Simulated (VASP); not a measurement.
# C (P-4c2) in VASP: single point with PBE

Aim: the single point of C with PBE.

Program: VASP 6.6.1. These are calculated values, not measurements. Logs are shortened: lines on timing, memory, paths and dates and some standing lists are left out, and cuts for length are marked.

**1. The cell of the first run**

Symmetry: P-4c2, No. 116, tetragonal system. Conventional cell: a = 2.715 Å, b = 2.715 Å, c = 6.514 Å, α = 90.00°, β = 90.00°, γ = 90.00°. C (site symmetry -4) has 8 C at 1.49 to 2.08 Å within 2.1 Å. Within 2.2 Å of C (site symmetry 1) lie 8 C at 1.49 to 2.14 Å.

The cell was generated, and may not be a known phase.

**2. Single point, PBE**

File INCAR:

```
ALGO     = Normal         # electronic algorithm
EDIFF    = 1E-6           # SCF threshold, eV
ENCUT    = 600            # plane-wave cutoff, eV
GGA      = PE             # functional
GGA_COMPAT= F            
ISIF     = 2              # what is computed and relaxed
ISMEAR   = 0              # smearing method
LASPH    = T              # aspherical terms in the spheres
LCHARG   = T              # write CHGCAR
LELF     = T              # ELF
LREAL    = F              # projectors in reciprocal space
LVHAR    = T            
LWAVE    = F              # write WAVECAR
NBANDS   = 31             # bands
NELM     = 120            # most SCF steps
PREC     = Accurate       # precision mode
SIGMA    = 0.1            # smearing width, eV
```

File KPOINTS:

```
k-points
0
Gamma
  6 6 4
```

File POSCAR:

```
C
1.0
    2.7147049300      0.0000000000      0.0000000000
    0.0000000000      2.7147049300      0.0000000000
    0.0000000000      0.0000000000      6.5139730400
C
10
Direct
    0.5000000000      0.5000000000      0.0000000000
    0.5000000000      0.5000000000      0.5000000000
    0.1422427900      0.7453324800      0.6397836100
    0.8577572100      0.2546675200      0.6397836100
    0.7453324800      0.8577572100      0.3602163900
    0.2546675200      0.1422427900      0.3602163900
    0.1422427900      0.2546675200      0.1397836100
    0.8577572100      0.7453324800      0.1397836100
    0.7453324800      0.1422427900      0.8602163900
    0.2546675200      0.8577572100      0.8602163900
```

Potentials or basis: VASP PAW PBE potentials, release 64 (C).

The run is started by

```console
cat potpaw_PBE.64/C/POTCAR > POTCAR
mpirun -np 1 vasp_std > vasp.out
```

OUTCAR:

```text
EDIFF = 1E-6
   ENCUT = 600
   GGA = PE
   ISIF = 2
   ISMEAR = 0
   LASPH = T
   LREAL = F
   NELM = 120
   PREC = Accurate

 ion  position               nearest neighbor table
   1  0.500  0.500  0.000-   7 1.49   8 1.49   9 1.49  10 1.49
   2  0.500  0.500  0.500-   3 1.49   4 1.49   5 1.49   6 1.49
   3  0.142  0.745  0.640-   2 1.49  10 1.50   4 1.54   4 1.58
   4  0.858  0.255  0.640-   2 1.49   9 1.50   3 1.54   3 1.58
   5  0.745  0.858  0.360-   2 1.49   8 1.50   6 1.54   6 1.58
   6  0.255  0.142  0.360-   2 1.49   7 1.50   5 1.54   5 1.58
   7  0.142  0.255  0.140-   1 1.49   6 1.50   8 1.54   8 1.58
   8  0.858  0.745  0.140-   1 1.49   5 1.50   7 1.54   7 1.58
   9  0.745  0.142  0.860-   1 1.49   4 1.50  10 1.54  10 1.58
  10  0.255  0.858  0.860-   1 1.49   3 1.50   9 1.54   9 1.58

  LATTYP: Found a simple tetragonal cell.
 ALAT       =     2.7147049300
 C/A-ratio  =     2.3995142043

  Lattice vectors:

 A1 = (   2.7147049300,   0.0000000000,   0.0000000000)
 A2 = (   0.0000000000,   2.7147049300,   0.0000000000)
 A3 = (   0.0000000000,   0.0000000000,   6.5139730400)

Analysis of symmetry for initial positions (statically):
=====================================================================
 Subroutine PRICEL returns:
 Original cell was already a primitive cell.

 Routine SETGRP: Setting up the symmetry group for a
 simple tetragonal supercell.

 Subroutine GETGRP returns: Found  8 space group operations
 (whereof  4 operations were pure point group operations)
 out of a pool of 16 trial point group operations.

The static configuration has the point symmetry S_4 .
 The point group associated with its full space group is D_2d.

Analysis of symmetry for dynamics (positions and initial velocities):
=====================================================================
 Subroutine PRICEL returns:
 Original cell was already a primitive cell.

 Routine SETGRP: Setting up the symmetry group for a
 simple tetragonal supercell.

 Subroutine GETGRP returns: Found  8 space group operations
 (whereof  4 operations were pure point group operations)
 out of a pool of 16 trial point group operations.

The dynamic configuration has the point symmetry S_4 .
 The point group associated with its full space group is D_2d.

 Subroutine INISYM returns: Found  8 space group operations
 (whereof  4 operations are pure point group operations),
 and found     1 'primitive' translations

----------------------------------------------------------------------------------------

                                     Primitive cell

  volume of cell :      48.0055

  direct lattice vectors                    reciprocal lattice vectors
     2.714704930  0.000000000  0.000000000     0.368364160  0.000000000  0.000000000
     0.000000000  2.714704930  0.000000000     0.000000000  0.368364160  0.000000000
     0.000000000  0.000000000  6.513973040     0.000000000  0.000000000  0.153516140

  length of vectors
     2.714704930  2.714704930  6.513973040     0.368364160  0.368364160  0.153516140

  position of ions in fractional coordinates (direct lattice)
     0.500000000  0.500000000  0.000000000
     0.500000000  0.500000000  0.500000000
     0.142242790  0.745332480  0.639783610
     0.857757210  0.254667520  0.639783610
     0.745332480  0.857757210  0.360216390
     0.254667520  0.142242790  0.360216390
     0.142242790  0.254667520  0.139783610
     0.857757210  0.745332480  0.139783610
     0.745332480  0.142242790  0.860216390
     0.254667520  0.857757210  0.860216390

  ion indices of the primitive-cell ions
   primitive index   ion index
                 1           1
                 2           2
                 3           3
                 4           4
                 5           5
                 6           6
                 7           7
                 8           8
                 9           9
                10          10

----------------------------------------------------------------------------------------

 KPOINTS: k-points

Automatic generation of k-mesh.
 Grid dimensions read from file:
 generate k-points for:    6    6    4

 Generating k-lattice:

  Cartesian coordinates                     Fractional coordinates (reciprocal lattice)
     0.061394027  0.000000000  0.000000000     0.166666667  0.000000000  0.000000000
     0.000000000  0.061394027  0.000000000     0.000000000  0.166666667  0.000000000
     0.000000000  0.000000000  0.038379035     0.000000000  0.000000000  0.250000000

  Length of vectors
     0.061394027  0.061394027  0.038379035

  Shift w.r.t. Gamma in fractional coordinates (k-lattice)
     0.000000000  0.000000000  0.000000000

 Subroutine IBZKPT returns following result:
 ===========================================

 Found     30 irreducible k-points:

 Following reciprocal coordinates:
            Coordinates               Weight
  0.000000  0.000000  0.000000      1.000000
  0.166667  0.000000  0.000000      4.000000
  0.333333  0.000000  0.000000      4.000000
  0.500000  0.000000  0.000000      2.000000
  0.166667  0.166667  0.000000      4.000000
  0.333333  0.166667  0.000000      8.000000
[... 16 lines left out ...]
  0.333333  0.000000  0.500000      4.000000
  0.500000  0.000000  0.500000      2.000000
 [... further k-points ...]
   k-points           NKPTS =     30   k-points in BZ     NKDIM =     30   number of bands    NBANDS=     31
   number of dos      NEDOS =    301   number of ions     NIONS =     10
   total plane-waves  NPLWV =  31104
   dimension x,y,z NGX =    24 NGY =   24 NGZ =   54
   dimension x,y,z NGXF=    48 NGYF=   48 NGZF=  108
   ions per type =              10
   NGX,Y,Z   is equivalent  to a cutoff of  14.70, 14.70, 13.78 a.u.
   NGXF,Y,Z  is equivalent  to a cutoff of  29.39, 29.39, 27.56 a.u.
 SYSTEM =  unknown system
   PREC   = accura    normal or accurate (medium, high low for compatibility)
   ISTART =      0    job   : 0-new  1-cont  2-samecut
   ICHARG =      2    charge: 1-file 2-atom 10-const
   ISPIN  =      1    spin polarized calculation?
   LNONCOLLINEAR =      F non collinear calculations
   LSORBIT =      F    spin-orbit coupling
   LASPH  =      T    aspherical Exc in radial PAW
   ENCUT  =  600.0 eV  44.10 Ry    6.64 a.u.   5.42  5.42 13.01*2*pi/ulx,y,z
   NELM   =    120;   NELMIN=  2; NELMDL= -5     # of ELM steps
   EDIFF  = 0.1E-05   stopping-criterion for ELM
   LREAL  =      F    real-space projection
   EDIFFG = 0.1E-04   stopping-criterion for IOM
   NSW    =      0    number of steps for IOM
   IBRION =     -1    ionic relax: 0-MD 1-quasi-New 2-CG
   NFREE  =      0    steps in history (QN), initial steepest desc. (CG)
   ISIF   =      2    stress and relaxation
   ISYM   =      2    0-nonsym 1-usesym 2-fastsym
   POTIM  = 0.5000    time-step for ionic-motion
   TEBEG  =    0.0;   TEEND  =   0.0 temperature during run
   PSTRESS=    0.0 pullay stress
   NELECT =      40.0000    total number of electrons
   NUPDOWN=      -1.0000    fix difference up-down
   EMIN   =  10.00;   EMAX   =-10.00  energy-range for DOS
   EFERMI =   0.00;   METHOD = LEGACY
   ISMEAR =     0;   SIGMA  =   0.10  broadening in eV -4-tet -1-fermi 0-gaus
   EFERMI_NEDOS =   21; number of points for ismear=-14 and -15
   IALGO  =     38    algorithm
   IMIX   =      4    mixing-type and parameters
     AMIX     =   0.40;   BMIX     =  1.00
     AMIX_MAG =   1.60;   BMIX_MAG =  1.00
  volume/ion in A,a.u.               =       4.80        32.40
  Fermi-wavevector in a.u.,A,eV,Ry     =   1.540510  2.911141 32.288938  2.373170
  Thomas-Fermi vector in A             =   2.646587
   LORBIT       =      0    0 simple, 1 ext, 2 COOP (PROOUT), +10 PAW based schemes
   GGA     = PE    functional components
   LHFCALC =     F    Hartree Fock is set to
   AEXX    =    0.0000 exact exchange contribution
   IVDW    =     0    specifies the selected vdW correction
   LEPSILON=     F    determine dielectric tensor
   LRPA    =     F    only Hartree local field effects (RPA)
 non-spin polarized calculation
 Gauss-broadening in eV      SIGMA  =   0.10
  energy-cutoff  :      600.00
  volume of cell :       48.01
 maximum number of plane-waves:      1627
 NGX is ok and might be reduce to    24

 number of electron      40.0000000 magnetization

 Free energy of the ion-electron system (eV)
  ---------------------------------------------------
  ext. energy  EPLUGINS =         0.00000000
  ---------------------------------------------------
  free energy    TOTEN  =       -75.05667693 eV

  energy without entropy =      -75.05667693  energy(sigma->0) =      -75.05667693

 E-fermi :  12.9081     XC(G=0): -14.3100

 val. band max:       12.4943761618   @ k =   0.5000   0.0000   0.0000
 cond. band min:      14.5276709561   @ k =   0.5000   0.0000   0.0000
 fundamental gap:      2.0332947943
 Fermi energy:        12.9081412935

 k-point     1 :       0.0000    0.0000    0.0000
  band No.  band energies     occupation
      1     -11.5175      2.00000
      2      -9.1061      2.00000
      3      -8.4056      2.00000
      4      -1.7966      2.00000
      5      -0.8859      2.00000
      6       3.1075      2.00000
[... 23 lines left out ...]
     30      22.6338      0.00000
     31      22.6338      0.00000

 k-point     2 :       0.1667    0.0000    0.0000
  band No.  band energies     occupation
      1     -11.0708      2.00000
      2      -8.6666      2.00000
      3      -7.9812      2.00000
      4      -2.0479      2.00000
      5      -0.8323      2.00000
      6       1.1822      2.00000
[... 740 lines left out ...]
 k-point    24 :       0.5000    0.0000    0.5000
  band No.  band energies     occupation
      1      -7.0088      2.00000
      2      -7.0088      2.00000
      3      -6.8458      2.00000
      4      -6.8458      2.00000
      5      -1.6605      2.00000
      6      -1.6605      2.00000
[... 23 lines left out ...]
     30      22.8493      0.00000
     31      25.7508      0.00000

 [... further k-points ...]

------------------------ aborting loop because EDIFF is reached ----------------------------------------

  FORCE on cell =-STRESS in cart. coord.  units (eV):
  Direction    XX          YY          ZZ          XY          YZ          ZX
  --------------------------------------------------------------------------------------
  -------------------------------------------------------------------------------------
  Total       17.3356264     17.3356264     51.4735220      0.0000000      0.0000000      0.0000000
  in kB      578.5739844    578.5739844   1717.9212327      0.0000000      0.0000000      0.0000000
  external PRESSURE =     958.3564005 kB  Pullay stress =       0.0000000 kB

 VOLUME and BASIS-vectors are now :
 -----------------------------------------------------------------------------
  energy-cutoff  :      600.00
  volume of cell :       48.01
      direct lattice vectors                 reciprocal lattice vectors
     2.714704930  0.000000000  0.000000000     0.368364160  0.000000000  0.000000000
     0.000000000  2.714704930  0.000000000     0.000000000  0.368364160  0.000000000
     0.000000000  0.000000000  6.513973040     0.000000000  0.000000000  0.153516140

 POSITION                                       TOTAL-FORCE (eV/Angst)
 -----------------------------------------------------------------------------------
      1.35735      1.35735      0.00000        -0.000000      0.000000      0.000000
      1.35735      1.35735      3.25699        -0.000000      0.000000      0.000000
      0.38615      2.02336      4.16753         1.531509     -2.016433      3.635085
      2.32856      0.69135      4.16753        -1.531509      2.016433      3.635085
      2.02336      2.32856      2.34644        -2.016433     -1.531509     -3.635085
      0.69135      0.38615      2.34644         2.016433      1.531509     -3.635085
      0.38615      0.69135      0.91055         1.531509      2.016433      3.635085
      2.32856      2.02336      0.91055        -1.531509     -2.016433      3.635085
      2.02336      0.38615      5.60343        -2.016433      1.531509     -3.635085
      0.69135      2.32856      5.60343         2.016433     -1.531509     -3.635085
 -----------------------------------------------------------------------------------
    total drift:                                0.000000     -0.000000      0.000000

  FREE ENERGIE OF THE ION-ELECTRON SYSTEM (eV)
  ---------------------------------------------------
  free  energy   TOTEN  =       -75.0566769253 eV

  energy  without entropy=      -75.0566769253  energy(sigma->0) =      -75.05667693
```

Wall time 35 s (1 thread of Intel Xeon 8481C, shared host); peak memory 0.18 GiB.

Results:

```yaml
Free_energy: -75.0567 eV
Pressure: 95.8 GPa
Largest_force: 4.430 eV/Å
Band_gap_on_the_k_mesh: 2.03 eV
```

Forces in eV/Å, atoms in the order of the input:
```
C    0.000  0.000  0.000
C    0.000  0.000  0.000
C    1.532 -2.016  3.635
C   -1.532  2.016  3.635
C   -2.016 -1.532 -3.635
C    2.016  1.532 -3.635
C    1.532  2.016  3.635
C   -1.532 -2.016  3.635
C   -2.016  1.532 -3.635
C    2.016 -1.532 -3.635
```

Caveat: the stress differs along the axes, from 58 to 172 GPa; forces of over 1 eV/Å act on the atoms, so gaps and moduli don't describe the material at rest. A k mesh can miss the band edges.
